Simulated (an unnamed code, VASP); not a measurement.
# One calculation of CuAu2, two programs

The input INCAR:

```
PREC = Accurate ; ENCUT = 520
EDIFF = 1E-7 ; ISMEAR = -1
SIGMA = 0.1397 ; LREAL = False
LASPH = True ; NELM = 150
ALGO = Normal ; ISIF = 2
LWAVE = False ; LCHARG = False
MAGMOM = 0 0 0 0 0 0 0 0 0 0 0 0 0 0.87 0.493 0 0.87 0.493 ; LORBIT = 11
LSORBIT = True ; GGA_COMPAT = False
LORBMOM = True ; LMAXMIX = 4
GGA = PS ; NBANDS = 82
KPAR = 2
```

KPOINTS

```
Automatic mesh
0
Gamma
  5 5 5
```

File POSCAR:

```
CuAu2
1.0
   -4.7176230000      0.0000000000      0.0000000000
    0.0000000000      0.0000000000      4.8445280000
    0.0000000000      4.2714430000      2.4222640000
Au Cu
4 2
Direct
    0.5000000000      0.8300000000      0.3400000000
    0.5000000000      0.1700000000      0.6600000000
    0.0000000000      0.3900000000      0.3400000000
    0.0000000000      0.7300000000      0.6600000000
    0.0000000000      0.0600000000      0.0000000000
    0.5000000000      0.5000000000      0.0000000000
```

Input for the unnamed code:

```yaml
crystal:
  lattice:
    - [-4.717623, 0.0, 0.0]
    - [0.0, 0.0, 4.844528]
    - [0.0, 4.271443, 2.422264]
  atoms:
    - { symbol: Au, position: [0.5, 0.83, 0.34] }
    - { symbol: Au, position: [0.5, 0.17, 0.66] }
    - { symbol: Au, position: [0.0, 0.39, 0.34] }
    - { symbol: Au, position: [0.0, 0.73, 0.66] }
    - { symbol: Cu, position: [0.0, 0.06, 0.0], spin: 1, spin_axis: [0.0, 0.86987, 0.49329] }
    - { symbol: Cu, position: [0.5, 0.5, 0.0], spin: 1, spin_axis: [0.0, 0.86987, 0.49329] }
  symmetry: { tolerance: 0.0003 }
kpoints:
  mp_grid: { grid: [5, 5, 5], shift: [0, 0, 0] }
  band_path:
    path:
      - [0.0, 0.0, 0.0]
      - [0.0, 0.0, -0.5]
      - [0.0, 0.33920826, -0.33039587]
      - [0.0, 0.66079174, 0.33039587]
      - [0.0, 0.0, 0.0]
      - [0.5, 0.0, 0.0]
      - [0.5, 0.66079174, 0.33039587]
      - [0.5, 0.33920826, -0.33039587]
      - [0.5, 0.0, -0.5]
      - [0.0, 0.0, -0.5]
      - [0.0, 0.0, 0.0]
    npoints: 6
magnetization:
  noncollinear: true
  spin_orbit: true
scf:
  occupations: { method: fermi_dirac, width: 0.1397 }
  lower_state_search: "off"
  max_iter: 200
hamiltonian:
  pseudopotentials: { kind: paw_fr }
  xc: pbesol
basis:
  ecutwfc: 420
  fft_grid_basis: typed
output:
  forces: true
  stress: true
  eigenvalues: true
  bader: true
  populations: true
  elf: true
  write_potential: true
  volumetric_format: npy
  dos:
    e_range: [-12, 8]
    de: 0.05
    projected: { site_lists: { Au: [Au], Cu: [Cu] } }
    method: { smearing: { sigma: 0.1, scheme: gaussian } }
checkpoint:
  read: saved_state
```

Alike in both runs: task single point; functional PBEsol; k mesh 5 × 5 × 5; occupations fermi-dirac, width 0.1397 eV; non-collinear spin, spin-orbit coupling.

```csv
,VASP,unnamed code
version,VASP 6.6.1,unnamed code
potentials or method,"VASP PAW PBE potentials, release 64 (Au, Cu)",PAW plane waves
plane-wave cutoff (eV),520,420
valence electrons in the cell,66,114
```

The unnamed code gave:

| Property | Result |
| --- | --- |
| pressure (GPa) | -8.0 |
| traceless stress, the component that is largest in VASP (GPa) | 1.94 |
| rms of the force components (eV/Å) | 0.427 |
| net moment per atom (μB) | 0.00 |

What did VASP give for the same quantities?

Pressure (GPa): -7.8; traceless stress, the component that is largest in VASP (GPa): 1.93; rms of the force components (eV/Å): 0.425; net moment per atom (μB): 0.00.

VASP's potentials were made for PBE, not for PBEsol. Atom by atom the forces differ by 0.002 eV/Å (rms over components). VASP's potentials hold 66 valence electrons a cell and the unnamed code's 114, so a difference there can come from the potentials and not from the codes. The unnamed code's warnings: seeded moment not kept, stress scf threshold loose.
